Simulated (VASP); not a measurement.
# Si16O (a cell with a defect) in VASP: single point with PBEsol

Aim: the single point of Si16O (a cell with a defect) with PBEsol.

All numbers are computed with VASP 6.6.1; they aren't measurements. Logs are shortened: lines on timing, memory, paths and dates and some standing lists are left out, and cuts for length are marked.

## Step 1: The cell of the first run

The cell holds a defect, 17 atoms: a = 7.679 Å, b = 7.679 Å, c = 7.679 Å, α = 60.00°, β = 60.00°, γ = 60.00°.

## Step 2: Single point, PBEsol, collinear spin, ferromagnetic start

INCAR reads:

```
ALGO = Normal
EDIFF = 1E-6
ENCUT = 520
GGA = PS
ISIF = 2
ISMEAR = -1
ISPIN = 2
LASPH = T
LCHARG = F
LORBIT = 11
LREAL = Auto
LWAVE = F
MAGMOM = 0 0 0 0 0 0 0 0 0 0 0 0 0 0 0 0 1
NBANDS = 53
NELM = 150
PREC = Accurate
SIGMA = 0.05
```

KPOINTS reads:

```
k-points
0
Gamma
  2 2 2
```

POSCAR reads:

```
Si16O
1.0
    0.0000000000      5.4300000000      5.4300000000
    5.4300000000      0.0000000000      5.4300000000
    5.4300000000      5.4300000000      0.0000000000
Si O
16 1
Direct
    0.0463947937     -0.0422083902      0.0123996734
    0.1300595515      0.1249987699      0.1268993595
   -0.0150496885     -0.0026796963      0.5025722429
    0.0727203226      0.1303179002      0.6552704530
    0.0161760820      0.4986854023     -0.0016556806
    0.1783745957      0.5870698073      0.1209404972
   -0.0002238893      0.5015962642      0.4958605517
    0.1249132716      0.6229466592      0.6244049959
    0.4997518339     -0.0033995423     -0.0011050215
    0.5780938533      0.1130128497      0.1686596859
    0.4448675000      0.0027281738      0.5398957360
    0.6094677914      0.1257937671      0.6252550680
    0.5503196755      0.4701343479     -0.0050622350
    0.6407026693      0.6209221457      0.1274376741
    0.4993933194      0.4997510223      0.5015258830
    0.6237176103      0.6283166680      0.6235441970
    0.8123100076      0.9366056511      0.1937381195
```

Potentials or basis: VASP PAW PBE potentials, release 64 (Si, O).

Launch:

```
$ cat potpaw_PBE.64/Si/POTCAR potpaw_PBE.64/O/POTCAR > POTCAR
$ mpirun -np 1 vasp_std > vasp.out
```

OUTCAR:

```text
EDIFF = 1E-6
   ENCUT = 520
   GGA = PS
   ISIF = 2
   ISMEAR = -1
   ISPIN = 2
   LASPH = T
   LORBIT = 11
   LREAL = Auto
   NELM = 150
   PREC = Accurate

 ion  position               nearest neighbor table
   1  0.046  0.958  0.012-  17 1.66   2 2.31   4 2.32   6 2.33  10 2.94
   2  0.130  0.125  0.127-   1 2.31   9 2.32   5 2.34   3 2.36
   3  0.985  0.997  0.503-   8 2.35  12 2.35   4 2.36   2 2.36
   4  0.073  0.130  0.655-   1 2.32  11 2.33   7 2.35   3 2.36
   5  0.016  0.499  0.998-   2 2.34   8 2.35  14 2.35   6 2.36
   6  0.178  0.587  0.121-   1 2.33  13 2.33   5 2.36   7 2.38
   7  1.000  0.502  0.496-   8 2.35   4 2.35  16 2.36   6 2.38
   8  0.125  0.623  0.624-   5 2.35  15 2.35   3 2.35   7 2.35
   9  0.500  0.997  0.999-  10 2.31   2 2.32  12 2.34  14 2.36
  10  0.578  0.113  0.169-  17 1.66   9 2.31  13 2.32  11 2.33   1 2.94
  11  0.445  0.003  0.540-  10 2.33   4 2.33  12 2.36  16 2.38
  12  0.609  0.126  0.625-   9 2.34  15 2.35   3 2.35  11 2.36
  13  0.550  0.470  0.995-  10 2.32   6 2.33  16 2.35  14 2.35
  14  0.641  0.621  0.127-  15 2.35   5 2.35  13 2.35   9 2.36
  15  0.499  0.500  0.502-  12 2.35   8 2.35  14 2.35  16 2.35
  16  0.624  0.628  0.624-  15 2.35  13 2.35   7 2.36  11 2.38
  17  0.812  0.937  0.194-  10 1.66   1 1.66

  LATTYP: Found a face centered cubic cell.
 ALAT       =    10.8600000000

  Lattice vectors:

 A1 = (   0.0000000000,   5.4300000000,   5.4300000000)
 A2 = (   5.4300000000,   0.0000000000,   5.4300000000)
 A3 = (   5.4300000000,   5.4300000000,   0.0000000000)

Analysis of symmetry for initial positions (statically):
=====================================================================
 Subroutine PRICEL returns:
 Original cell was already a primitive cell.

 Routine SETGRP: Setting up the symmetry group for a
 face centered cubic supercell.

 Subroutine GETGRP returns: Found  1 space group operations
 (whereof  1 operations were pure point group operations)
 out of a pool of 48 trial point group operations.

The static configuration has the point symmetry C_1 .

Analysis of symmetry for dynamics (positions and initial velocities):
=====================================================================
 Subroutine PRICEL returns:
 Original cell was already a primitive cell.

 Routine SETGRP: Setting up the symmetry group for a
 face centered cubic supercell.

 Subroutine GETGRP returns: Found  1 space group operations
 (whereof  1 operations were pure point group operations)
 out of a pool of 48 trial point group operations.

The dynamic configuration has the point symmetry C_1 .

Analysis of structural, dynamic, and magnetic symmetry:
=====================================================================
 Subroutine PRICEL returns:
 Original cell was already a primitive cell.

 Routine SETGRP: Setting up the symmetry group for a
 face centered cubic supercell.

 Subroutine GETGRP returns: Found  1 space group operations
 (whereof  1 operations were pure point group operations)
 out of a pool of 48 trial point group operations.

The overall configuration has the point symmetry C_1 .

 Subroutine INISYM returns: Found  1 space group operations
 (whereof  1 operations are pure point group operations),
 and found     1 'primitive' translations

----------------------------------------------------------------------------------------

                                     Primitive cell

  volume of cell :     320.2060

  direct lattice vectors                    reciprocal lattice vectors
     0.000000000  5.430000000  5.430000000    -0.092081031  0.092081031  0.092081031
     5.430000000  0.000000000  5.430000000     0.092081031 -0.092081031  0.092081031
     5.430000000  5.430000000  0.000000000     0.092081031  0.092081031 -0.092081031

  length of vectors
     7.679179644  7.679179644  7.679179644     0.159489025  0.159489025  0.159489025

  position of ions in fractional coordinates (direct lattice)
     0.046394794  0.957791610  0.012399673
     0.130059551  0.124998770  0.126899360
     0.984950312  0.997320304  0.502572243
     0.072720323  0.130317900  0.655270453
     0.016176082  0.498685402  0.998344319
     0.178374596  0.587069807  0.120940497
[... 9 lines left out ...]
     0.623717610  0.628316668  0.623544197
     0.812310008  0.936605651  0.193738119

  ion indices of the primitive-cell ions
   primitive index   ion index
                 1           1
[... 61 lines left out ...]
 SYSTEM =  unknown system
   PREC   = accura    normal or accurate (medium, high low for compatibility)
   ISTART =      0    job   : 0-new  1-cont  2-samecut
   ICHARG =      2    charge: 1-file 2-atom 10-const
   ISPIN  =      2    spin polarized calculation?
   LNONCOLLINEAR =      F non collinear calculations
   LSORBIT =      F    spin-orbit coupling
   LASPH  =      T    aspherical Exc in radial PAW
   ENCUT  =  520.0 eV  38.22 Ry    6.18 a.u.  14.28 14.28 14.28*2*pi/ulx,y,z
   NELM   =    150;   NELMIN=  2; NELMDL= -5     # of ELM steps
   EDIFF  = 0.1E-05   stopping-criterion for ELM
   LREAL  =      T    real-space projection
   EDIFFG = 0.1E-04   stopping-criterion for IOM
   NSW    =      0    number of steps for IOM
   IBRION =     -1    ionic relax: 0-MD 1-quasi-New 2-CG
   NFREE  =      0    steps in history (QN), initial steepest desc. (CG)
   ISIF   =      2    stress and relaxation
   ISYM   =      2    0-nonsym 1-usesym 2-fastsym
   POTIM  = 0.5000    time-step for ionic-motion
   TEBEG  =    0.0;   TEEND  =   0.0 temperature during run
   PSTRESS=    0.0 pullay stress
   NELECT =      70.0000    total number of electrons
   NUPDOWN=      -1.0000    fix difference up-down
   EMIN   =  10.00;   EMAX   =-10.00  energy-range for DOS
   EFERMI =   0.00;   METHOD = LEGACY
   ISMEAR =    -1;   SIGMA  =   0.05  broadening in eV -4-tet -1-fermi 0-gaus
   EFERMI_NEDOS =   21; number of points for ismear=-14 and -15
   IALGO  =     38    algorithm
   IMIX   =      4    mixing-type and parameters
     AMIX     =   0.40;   BMIX     =  1.00
     AMIX_MAG =   1.60;   BMIX_MAG =  1.00
  volume/ion in A,a.u.               =      18.84       127.11
  Fermi-wavevector in a.u.,A,eV,Ry     =   0.986199  1.863645 13.232857  0.972588
  Thomas-Fermi vector in A             =   2.117562
   LORBIT       =     11    0 simple, 1 ext, 2 COOP (PROOUT), +10 PAW based schemes
   GGA     = PS    functional components
   LHFCALC =     F    Hartree Fock is set to
   AEXX    =    0.0000 exact exchange contribution
   IVDW    =     0    specifies the selected vdW correction
   LEPSILON=     F    determine dielectric tensor
   LRPA    =     F    only Hartree local field effects (RPA)
 spin polarized calculation
  energy-cutoff  :      520.00
  volume of cell :      320.21
 maximum number of plane-waves:      8646
 NGX is ok and might be reduce to    60

 number of electron      70.0000001 magnetization       0.0005124

 number of electron      70.0000001 magnetization      -0.0000779

 Free energy of the ion-electron system (eV)
  ---------------------------------------------------
  ext. energy  EPLUGINS =         0.00000000
  ---------------------------------------------------
  free energy    TOTEN  =       -98.31748066 eV

  energy without entropy =      -98.31433889  energy(sigma->0) =      -98.31590977

 E-fermi :   6.0519     XC(G=0):  -9.6825

 val. band max:        5.8474060700   @ k =   0.0000   0.0000   0.0000
 cond. band min:       6.2366513101   @ k =   0.0000   0.0000   0.0000
 fundamental gap:      0.3892452401
 Fermi energy:         6.0519228492

 spin component 1

 k-point     1 :       0.0000    0.0000    0.0000
  band No.  band energies     occupation
      1     -14.5085      1.00000
      2      -5.8771      1.00000
      3      -4.4867      1.00000
      4      -3.7341      1.00000
      5      -3.7206      1.00000
      6      -3.3710      1.00000
[... 389 lines left out ...]
     46      10.0680      0.00000
     47      10.3544      0.00000
 Fermi energy:         6.0519228492

 spin component 2

 k-point     1 :       0.0000    0.0000    0.0000
  band No.  band energies     occupation
      1     -14.5085      1.00000
      2      -5.8771      1.00000
      3      -4.4868      1.00000
      4      -3.7341      1.00000
      5      -3.7206      1.00000
      6      -3.3710      1.00000
[... 389 lines left out ...]
     46      10.0680      0.00000
     47      10.3544      0.00000
 [bands above 47 left out]

------------------------ aborting loop because EDIFF is reached ----------------------------------------

  FORCE on cell =-STRESS in cart. coord.  units (eV):
  Direction    XX          YY          ZZ          XY          YZ          ZX
  --------------------------------------------------------------------------------------
  -------------------------------------------------------------------------------------
  Total        5.4085266      4.6640268      4.6968178     -2.2896304      2.8299967     -2.1104765
  in kB       27.0620110     23.3368447     23.5009173    -11.4563555     14.1601232    -10.5599440
  external PRESSURE =      24.6332577 kB  Pullay stress =       0.0000000 kB

 VOLUME and BASIS-vectors are now :
 -----------------------------------------------------------------------------
  energy-cutoff  :      520.00
  volume of cell :      320.21
      direct lattice vectors                 reciprocal lattice vectors
     0.000000000  5.430000000  5.430000000    -0.092081031  0.092081031  0.092081031
     5.430000000  0.000000000  5.430000000     0.092081031 -0.092081031  0.092081031
     5.430000000  5.430000000  0.000000000     0.092081031  0.092081031 -0.092081031

 POSITION                                       TOTAL-FORCE (eV/Angst)
 -----------------------------------------------------------------------------------
      5.26814      0.31925      5.45273        -0.095173     -0.025958      0.102150
      1.36781      1.39529      1.38497         0.008189     -0.014488     -0.003179
      8.14442      8.07725     10.76373        -0.010466      0.000599     -0.008347
      4.26574      3.95299      1.10250         0.016099      0.005593     -0.025359
      8.12887      5.50885      2.79570        -0.003166      0.013574     -0.004069
      3.84450      1.62528      4.15636        -0.028518      0.024508     -0.010369
[... 9 lines left out ...]
      6.79760      6.77263      6.79855        -0.008807      0.030690      0.012844
      6.13777      5.46284      9.49661        -0.018239      0.080948     -0.057801
 -----------------------------------------------------------------------------------
    total drift:                                0.004978     -0.000224     -0.000942

  FREE ENERGIE OF THE ION-ELECTRON SYSTEM (eV)
  ---------------------------------------------------
  free  energy   TOTEN  =       -98.3174806597 eV

  energy  without entropy=      -98.3143388865  energy(sigma->0) =      -98.31590977

 total charge

# of ion       s       p       d       tot
------------------------------------------
    1        0.744   0.944   0.000   1.688
    2        0.745   0.974   0.000   1.719
    3        0.741   0.944   0.000   1.686
    4        0.746   0.963   0.000   1.709
    5        0.740   0.951   0.000   1.691
    6        0.750   0.952   0.000   1.702
[... 9 lines left out ...]
   16        0.745   0.934   0.000   1.679
   17        1.572   3.585   0.000   5.157
--------------------------------------------------
tot         13.473  18.822   0.000  32.295

 magnetization (x)

# of ion       s       p       d       tot
------------------------------------------
    1       -0.000  -0.000   0.000  -0.000
    2        0.000   0.000   0.000   0.000
    3        0.000   0.000   0.000   0.000
    4        0.000   0.000   0.000   0.000
    5        0.000   0.000   0.000   0.000
    6        0.000   0.000   0.000   0.000
[... 9 lines left out ...]
   16       -0.000  -0.000   0.000  -0.000
   17       -0.000  -0.000   0.000  -0.000
--------------------------------------------------
tot          0.000   0.000   0.000   0.000
```

Wall time 18 min (1 thread of Intel Xeon 8259CL, shared host); peak memory 0.71 GiB.

Results:

```
Free energy                                           : -98.3175 eV
Pressure                                              : 2.5 GPa
Largest force                                         : 0.142 eV/Å
Band gap on the k mesh                                : 0.39 eV
Net moment                                            : 0.00 μB per cell
Valence electrons inside the program's atomic spheres : Si 1.69, 1.72, 1.71, 1.70, 1.68 (each value once); O 5.16
```

Forces in eV/Å, atoms in the order of the input:
```
Si  -0.095 -0.026  0.102
Si   0.008 -0.014 -0.003
Si  -0.010  0.001 -0.008
Si   0.016  0.006 -0.025
Si  -0.003  0.014 -0.004
Si  -0.029  0.025 -0.010
Si   0.012 -0.010 -0.011
Si  -0.005 -0.014  0.002
Si  -0.011 -0.012  0.008
Si   0.097 -0.079  0.014
Si   0.039 -0.023 -0.014
Si   0.001  0.013 -0.022
Si  -0.009  0.002  0.005
Si   0.003  0.006  0.005
Si   0.013  0.002  0.007
Si  -0.009  0.031  0.013
O   -0.018  0.081 -0.058
```

Stress tensor (GPa, compression positive):
```
 2.71 -1.15 -1.06
-1.15  2.33  1.42
-1.06  1.42  2.35
```

Levels at points of the mesh, in eV from the valence-band top:
Spin up:
| k point | band 31 | band 32 | band 33 | band 34 | band 35 | band 36 | band 37 | band 38 | band 39 | band 40 |
| --- | --- | --- | --- | --- | --- | --- | --- | --- | --- | --- |
| (0.00, 0.00, 0.00) | -0.97 | -0.94 | -0.34 | -0.07 | 0.00 | 0.39 | 0.68 | 0.70 | 0.88 | 1.09 |
| (0.50, 0.00, 0.00) | -1.42 | -0.78 | -0.69 | -0.65 | -0.07 | 1.06 | 1.33 | 1.44 | 1.47 | 1.62 |
| (0.00, 0.50, 0.00) | -1.47 | -1.24 | -0.80 | -0.62 | -0.55 | 1.23 | 1.32 | 1.48 | 1.61 | 1.69 |
| (0.00, 0.00, 0.50) | -1.47 | -1.23 | -0.81 | -0.63 | -0.55 | 1.22 | 1.32 | 1.48 | 1.61 | 1.71 |
| (0.50, 0.50, 0.50) | -1.52 | -1.24 | -0.76 | -0.64 | -0.57 | 1.12 | 1.38 | 1.47 | 1.57 | 1.65 |
| (0.50, 0.50, 0.00) | -1.52 | -1.45 | -1.27 | -1.19 | -0.56 | 1.19 | 1.37 | 2.24 | 2.33 | 2.41 |
| (0.00, 0.50, 0.50) | -1.46 | -1.38 | -1.34 | -1.02 | -0.95 | 1.34 | 1.38 | 2.23 | 2.32 | 2.47 |
| (0.50, 0.00, 0.50) | -1.52 | -1.45 | -1.27 | -1.19 | -0.50 | 1.17 | 1.37 | 2.24 | 2.31 | 2.41 |
Spin down:
| k point | band 33 | band 34 | band 35 | band 36 | band 37 | band 38 |
| --- | --- | --- | --- | --- | --- | --- |
| (0.00, 0.00, 0.00) | -0.34 | -0.07 | 0.00 | 0.39 | 0.68 | 0.70 |
| (0.50, 0.00, 0.00) | -0.69 | -0.65 | -0.07 | 1.06 | 1.33 | 1.44 |
| (0.00, 0.50, 0.00) | -0.80 | -0.62 | -0.55 | 1.23 | 1.32 | 1.48 |
| (0.00, 0.00, 0.50) | -0.81 | -0.63 | -0.55 | 1.22 | 1.32 | 1.48 |
| (0.50, 0.50, 0.50) | -0.76 | -0.64 | -0.57 | 1.12 | 1.38 | 1.47 |
| (0.50, 0.50, 0.00) | -1.27 | -1.19 | -0.56 | 1.19 | 1.37 | 2.24 |
| (0.00, 0.50, 0.50) | -1.34 | -1.02 | -0.95 | 1.34 | 1.38 | 2.23 |
| (0.50, 0.00, 0.50) | -1.27 | -1.19 | -0.50 | 1.17 | 1.37 | 2.24 |

Caveat: the k points lie up to 0.50 Å⁻¹ apart; the PAW data sets were made with another functional, which shifts forces and pressure a little.
